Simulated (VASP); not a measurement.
# SnTe (Fm-3m) in VASP: single point with LDA

Aim: the single point of SnTe with LDA.

All numbers are computed with VASP 6.6.1; they aren't measurements. Logs are shortened: lines on timing, memory, paths and dates and some standing lists are left out, and cuts for length are marked.

## (1) The cell of the first run

The structure is cubic, space group Fm-3m (No. 225). The conventional cell has a = 6.236 Å, b = 6.236 Å, c = 6.236 Å, α = 90.00°, β = 90.00°, γ = 90.00°. Within 4.1 Å of Sn (site symmetry m-3m) lie 6 Te at 3.12 Å. Te (site symmetry m-3m) has 6 Sn at 3.12 Å within 4.1 Å.

## (2) Single point, LDA

INCAR

```
SYSTEM = SnTe
ALGO = Normal
EDIFF = 1E-6
ENCUT = 500
GGA_COMPAT = .FALSE.
ISIF = 2
ISMEAR = 0
LASPH = .TRUE.
LCHARG = .FALSE.
LREAL = .FALSE.
LWAVE = .FALSE.
NBANDS = 17
NELM = 120
PREC = Accurate
SIGMA = 0.1
```

KPOINTS

```
k-points
0
G
  10 10 10
  0 0 0
```

POSCAR

```
SnTe
1.0
    0.0000000000      3.1180027078      3.1180027078
    3.1180027078      0.0000000000      3.1180027078
    3.1180027078      3.1180027078      0.0000000000
Sn Te
1 1
Direct
    0.0000000000      0.0000000000      0.0000000000
    0.5000000000      0.5000000000      0.5000000000
```

Potentials or basis: VASP PAW LDA potentials, release 64 (Sn_d, Te).

Command:

```sh
cat potpaw_LDA.64/Sn_d/POTCAR potpaw_LDA.64/Te/POTCAR > POTCAR
mpirun -np 1 vasp_std > vasp.out
```

OUTCAR:

```text
SYSTEM = SnTe
   EDIFF = 1E-6
   ENCUT = 500
   ISIF = 2
   ISMEAR = 0
   LASPH = .TRUE.
   LREAL = .FALSE.
   NELM = 120
   PREC = Accurate

 ion  position               nearest neighbor table
   1  0.000  0.000  0.000-   2 3.12   2 3.12   2 3.12   2 3.12   2 3.12   2 3.12
   2  0.500  0.500  0.500-   1 3.12   1 3.12   1 3.12   1 3.12   1 3.12   1 3.12

  LATTYP: Found a face centered cubic cell.
 ALAT       =     6.2360054156

  Lattice vectors:

 A1 = (   0.0000000000,   3.1180027078,   3.1180027078)
 A2 = (   3.1180027078,   0.0000000000,   3.1180027078)
 A3 = (   3.1180027078,   3.1180027078,   0.0000000000)

Analysis of symmetry for initial positions (statically):
=====================================================================
 Subroutine PRICEL returns:
 Original cell was already a primitive cell.

 Routine SETGRP: Setting up the symmetry group for a
 face centered cubic supercell.

 Subroutine GETGRP returns: Found 48 space group operations
 (whereof 48 operations were pure point group operations)
 out of a pool of 48 trial point group operations.

The static configuration has the point symmetry O_h .

Analysis of symmetry for dynamics (positions and initial velocities):
=====================================================================
 Subroutine PRICEL returns:
 Original cell was already a primitive cell.

 Routine SETGRP: Setting up the symmetry group for a
 face centered cubic supercell.

 Subroutine GETGRP returns: Found 48 space group operations
 (whereof 48 operations were pure point group operations)
 out of a pool of 48 trial point group operations.

The dynamic configuration has the point symmetry O_h .

 Subroutine INISYM returns: Found 48 space group operations
 (whereof 48 operations are pure point group operations),
 and found     1 'primitive' translations

----------------------------------------------------------------------------------------

                                     Primitive cell

  volume of cell :      60.6261

  direct lattice vectors                    reciprocal lattice vectors
     0.000000000  3.118002708  3.118002708    -0.160359065  0.160359065  0.160359065
     3.118002708  0.000000000  3.118002708     0.160359065 -0.160359065  0.160359065
     3.118002708  3.118002708  0.000000000     0.160359065  0.160359065 -0.160359065

  length of vectors
     4.409521717  4.409521717  4.409521717     0.277750049  0.277750049  0.277750049

  position of ions in fractional coordinates (direct lattice)
     0.000000000  0.000000000  0.000000000
     0.500000000  0.500000000  0.500000000

  ion indices of the primitive-cell ions
   primitive index   ion index
                 1           1
                 2           2

----------------------------------------------------------------------------------------

 KPOINTS: k-points

Automatic generation of k-mesh.
 Grid dimensions read from file:
 generate k-points for:   10   10   10

 Generating k-lattice:

  Cartesian coordinates                     Fractional coordinates (reciprocal lattice)
    -0.016035907  0.016035907  0.016035907     0.100000000  0.000000000  0.000000000
     0.016035907 -0.016035907  0.016035907     0.000000000  0.100000000  0.000000000
     0.016035907  0.016035907 -0.016035907     0.000000000  0.000000000  0.100000000

  Length of vectors
     0.027775005  0.027775005  0.027775005

  Shift w.r.t. Gamma in fractional coordinates (k-lattice)
     0.000000000  0.000000000  0.000000000

 Subroutine IBZKPT returns following result:
 ===========================================

 Found     47 irreducible k-points:

 Following reciprocal coordinates:
            Coordinates               Weight
  0.000000  0.000000  0.000000      1.000000
  0.100000  0.000000  0.000000      8.000000
  0.200000  0.000000  0.000000      8.000000
  0.300000  0.000000  0.000000      8.000000
  0.400000  0.000000  0.000000      8.000000
  0.500000  0.000000  0.000000      4.000000
[... 16 lines left out ...]
  0.300000  0.300000  0.000000      6.000000
  0.400000  0.300000  0.000000     24.000000
 [... further k-points ...]
   k-points           NKPTS =     47   k-points in BZ     NKDIM =     47   number of bands    NBANDS=     17
   number of dos      NEDOS =    301   number of ions     NIONS =      2
   total plane-waves  NPLWV =  32768
   dimension x,y,z NGX =    32 NGY =   32 NGZ =   32
   dimension x,y,z NGXF=    64 NGYF=   64 NGZF=   64
   ions per type =               1   1
   NGX,Y,Z   is equivalent  to a cutoff of  12.06, 12.06, 12.06 a.u.
   NGXF,Y,Z  is equivalent  to a cutoff of  24.13, 24.13, 24.13 a.u.
 SYSTEM =  SnTe
   PREC   = accura    normal or accurate (medium, high low for compatibility)
   ISTART =      0    job   : 0-new  1-cont  2-samecut
   ICHARG =      2    charge: 1-file 2-atom 10-const
   ISPIN  =      1    spin polarized calculation?
   LNONCOLLINEAR =      F non collinear calculations
   LSORBIT =      F    spin-orbit coupling
   LASPH  =      T    aspherical Exc in radial PAW
   ENCUT  =  500.0 eV  36.75 Ry    6.06 a.u.   8.04  8.04  8.04*2*pi/ulx,y,z
   NELM   =    120;   NELMIN=  2; NELMDL= -5     # of ELM steps
   EDIFF  = 0.1E-05   stopping-criterion for ELM
   LREAL  =      F    real-space projection
   EDIFFG = 0.1E-04   stopping-criterion for IOM
   NSW    =      0    number of steps for IOM
   IBRION =     -1    ionic relax: 0-MD 1-quasi-New 2-CG
   NFREE  =      0    steps in history (QN), initial steepest desc. (CG)
   ISIF   =      2    stress and relaxation
   ISYM   =      2    0-nonsym 1-usesym 2-fastsym
   POTIM  = 0.5000    time-step for ionic-motion
   TEBEG  =    0.0;   TEEND  =   0.0 temperature during run
   PSTRESS=    0.0 pullay stress
   NELECT =      20.0000    total number of electrons
   NUPDOWN=      -1.0000    fix difference up-down
   EMIN   =  10.00;   EMAX   =-10.00  energy-range for DOS
   EFERMI =   0.00;   METHOD = LEGACY
   ISMEAR =     0;   SIGMA  =   0.10  broadening in eV -4-tet -1-fermi 0-gaus
   EFERMI_NEDOS =   21; number of points for ismear=-14 and -15
   IALGO  =     38    algorithm
   IMIX   =      4    mixing-type and parameters
     AMIX     =   0.40;   BMIX     =  1.00
     AMIX_MAG =   1.60;   BMIX_MAG =  1.00
  volume/ion in A,a.u.               =      30.31       204.56
  Fermi-wavevector in a.u.,A,eV,Ry     =   1.131180  2.137620 17.409579  1.279568
  Thomas-Fermi vector in A             =   2.267878
   LORBIT       =      0    0 simple, 1 ext, 2 COOP (PROOUT), +10 PAW based schemes
   GGA     = CA    functional components
   LHFCALC =     F    Hartree Fock is set to
   AEXX    =    0.0000 exact exchange contribution
   IVDW    =     0    specifies the selected vdW correction
   LEPSILON=     F    determine dielectric tensor
   LRPA    =     F    only Hartree local field effects (RPA)
 non-spin polarized calculation
 Gauss-broadening in eV      SIGMA  =   0.10
  energy-cutoff  :      500.00
  volume of cell :       60.63
 maximum number of plane-waves:      1572
   NGX = 17   NGY = 17   NGZ = 17

 number of electron      20.0000007 magnetization

 Free energy of the ion-electron system (eV)
  ---------------------------------------------------
  ext. energy  EPLUGINS =         0.00000000
  ---------------------------------------------------
  free energy    TOTEN  =        -8.83243978 eV

  energy without entropy =       -8.83228928  energy(sigma->0) =       -8.83236453

 E-fermi :   7.1747     XC(G=0):  -9.8772

 val. band max:        7.0696615535   @ k =   0.5000   0.0000   0.0000
 cond. band min:       7.2800680416   @ k =   0.5000   0.0000   0.0000
 fundamental gap:      0.2104064882
 Fermi energy:         7.1747229719

 k-point     1 :       0.0000    0.0000    0.0000
  band No.  band energies     occupation
      1     -14.6683      2.00000
      2     -14.6683      2.00000
      3     -14.6572      2.00000
      4     -14.6572      2.00000
      5     -14.6572      2.00000
      6      -5.9157      2.00000
[... 9 lines left out ...]
     16      11.8610      0.00000
     17      13.8193      0.00000

 k-point     2 :       0.1000    0.0000    0.0000
  band No.  band energies     occupation
      1     -14.6688      2.00000
      2     -14.6688      2.00000
      3     -14.6571      2.00000
      4     -14.6566      2.00000
      5     -14.6566      2.00000
      6      -5.8271      2.00000
[... 9 lines left out ...]
     16      12.0750      0.00000
     17      14.5994      0.00000

 k-point     3 :       0.2000    0.0000    0.0000
  band No.  band energies     occupation
      1     -14.6702      2.00000
      2     -14.6702      2.00000
      3     -14.6566      2.00000
      4     -14.6548      2.00000
      5     -14.6548      2.00000
      6      -5.5702      2.00000
[... 9 lines left out ...]
     16      12.6679      0.00000
     17      16.1803      0.00000

 k-point     4 :       0.3000    0.0000    0.0000
  band No.  band energies     occupation
      1     -14.6721      2.00000
      2     -14.6721      2.00000
      3     -14.6561      2.00000
      4     -14.6523      2.00000
      5     -14.6523      2.00000
      6      -5.1808      2.00000
[... 9 lines left out ...]
     16      13.6000      0.00000
     17      17.9705      0.00000
[... 343 lines left out ...]
      1     -14.6731      2.00000
      2     -14.6720      2.00000
      3     -14.6555      2.00000
      4     -14.6527      2.00000
      5     -14.6514      2.00000
      6      -5.0542      2.00000
[... 9 lines left out ...]
     16      15.3089      0.00000
     17      15.7056      0.00000

 k-point    23 :       0.3000    0.3000    0.0000
  band No.  band energies     occupation
      1     -14.6815      2.00000
      2     -14.6647      2.00000
      3     -14.6603      2.00000
      4     -14.6491      2.00000
      5     -14.6491      2.00000
      6      -4.9560      2.00000
[... 9 lines left out ...]
     16      15.7450      0.00000
     17      15.7451      0.00000

 k-point    24 :       0.4000    0.3000    0.0000
  band No.  band energies     occupation
      1     -14.6840      2.00000
      2     -14.6648      2.00000
      3     -14.6602      2.00000
      4     -14.6477      2.00000
      5     -14.6473      2.00000
      6      -4.6525      2.00000
[... 9 lines left out ...]
     16      16.4427      0.00000
     17      16.8406      0.00000

 [... further k-points ...]

------------------------ aborting loop because EDIFF is reached ----------------------------------------

  FORCE on cell =-STRESS in cart. coord.  units (eV):
  Direction    XX          YY          ZZ          XY          YZ          ZX
  --------------------------------------------------------------------------------------
  -------------------------------------------------------------------------------------
  Total        0.0117302      0.0117302      0.0117302      0.0000000      0.0000000      0.0000000
  in kB        0.3099956      0.3099956      0.3099956      0.0000000      0.0000000      0.0000000
  external PRESSURE =       0.3099956 kB  Pullay stress =       0.0000000 kB

 VOLUME and BASIS-vectors are now :
 -----------------------------------------------------------------------------
  energy-cutoff  :      500.00
  volume of cell :       60.63
      direct lattice vectors                 reciprocal lattice vectors
     0.000000000  3.118002708  3.118002708    -0.160359065  0.160359065  0.160359065
     3.118002708  0.000000000  3.118002708     0.160359065 -0.160359065  0.160359065
     3.118002708  3.118002708  0.000000000     0.160359065  0.160359065 -0.160359065

 POSITION                                       TOTAL-FORCE (eV/Angst)
 -----------------------------------------------------------------------------------
      0.00000      0.00000      0.00000         0.000000      0.000000      0.000000
      3.11800      3.11800      3.11800        -0.000000     -0.000000     -0.000000
 -----------------------------------------------------------------------------------
    total drift:                                0.000000     -0.000000     -0.000000

  FREE ENERGIE OF THE ION-ELECTRON SYSTEM (eV)
  ---------------------------------------------------
  free  energy   TOTEN  =        -8.8324397769 eV

  energy  without entropy=       -8.8322892793  energy(sigma->0) =       -8.83236453
```

Run time: 14 s. Hardware: 1 thread of Intel Xeon 8481C, shared host; peak memory 0.18 GiB.

Results:

```yaml
Free_energy: -8.8324 eV
Pressure: 0.0 GPa
Band_gap_on_the_k_mesh: 0.21 eV
```

Levels at points of the mesh, in eV from the valence-band top:
```
           k point  band 8  band 9  band 10  band 11  band 12  band 13
(0.00, 0.00, 0.00)   -2.14   -2.14    -2.14     3.42     3.42     3.42
(0.50, 0.00, 0.00)   -1.78   -1.78     0.00     0.21     0.36     0.36
(0.50, 0.50, 0.00)   -5.72   -3.81    -3.81     2.12     5.08     5.08
```

Caveat: semilocal functionals underestimate gaps, and a narrow one can read as zero; spin-orbit coupling is left out, which moves the levels of the heavy elements. A k mesh can miss the band edges.
